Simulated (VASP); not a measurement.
Os:

```xyz
1
Lattice="2.5574 0.0000 0.0000 0.0000 2.5574 0.0000 0.0000 0.0000 2.5574" Properties=species:S:1:pos:R:3 pbc="T T T"
Os    0.0000    0.0000    0.0000
```

Program: VASP 6.6.1. Alike in all runs: cell as given; k mesh 15 × 15 × 15; cutoff (eV) 520; smearing fermi-dirac 0.05 eV.

Question: Order these runs on this cell by their pressure, lowest first.
A. level r2SCAN; potentials or basis VASP PAW PBE potentials, release 64 (Os); spin off
B. level LDA; potentials or basis VASP PAW LDA potentials, release 64 (Os); spin off
C. level PBE; potentials or basis VASP PAW PBE potentials, release 64 (Os); spin non-collinear, zero start, SOC

Answer: B (-13.4 GPa), A (-5.5 GPa), C (0.9 GPa).

Caveats: the PAW data sets were made with another functional, which shifts forces and pressure a little (some runs).

Time and hardware: 3 timed runs behind this took 22 s to 2 min of wall time each, on one MPI rank of AMD EPYC 7R43 (Zen 3). The hosts were shared with other jobs, which can slow a run.
